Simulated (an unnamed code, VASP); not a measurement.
# H2CF2 in VASP and in the unnamed code

```xyz
5
Lattice="14.0000 0.0000 0.0000 0.0000 14.5000 0.0000 0.0000 0.0000 15.0000" Properties=species:S:1:pos:R:3 pbc="T T T"
F     5.8719    6.4715    7.3653
F     8.1281    6.5359    7.3499
C     6.9501    7.3124    7.4166
H     6.9526    7.8637    8.3851
H     6.9274    8.0285    6.6149
```

Alike in both runs: task relaxation of the atoms; functional PBE; dispersion D3(BJ); k mesh 1 × 1 × 1; occupations gaussian, width 0.005 eV; no spin polarisation.

```csv
,VASP,unnamed code
version,VASP 6.6.1,unnamed code
potentials or method,"VASP PAW PBE potentials, release 64 (F, C, H)","scalar-relativistic, plane waves, PAW"
plane-wave cutoff (eV),520,420
valence electrons in the cell,20,20
```

|  | VASP | unnamed code | unnamed code less VASP |
| --- | --- | --- | --- |
| gap on the k mesh at the Fermi level, each at its own relaxed structure (eV) | 7.75 | 7.69 | -0.053 |

Run times:

|  | VASP | unnamed code |
| --- | --- | --- |
| wall time | not given | 15 s |
| run on | 1 core | 4 threads |
| processor | Intel Xeon Platinum 8488C (Sapphire Rapids) | Arm Neoverse V1 |
| launch command | `mpirun -np 1 vasp_gam > vasp.out` | `dft run input.yaml --threads 4 --pin off --max-ram 11264MiB --backend cpu --events-out ev --progress --plain --runs-dir out` |

Each run was timed once on a shared host, so it is rough. The unnamed code's time covers its whole relaxation, of 6 steps. The unnamed code was a development build.
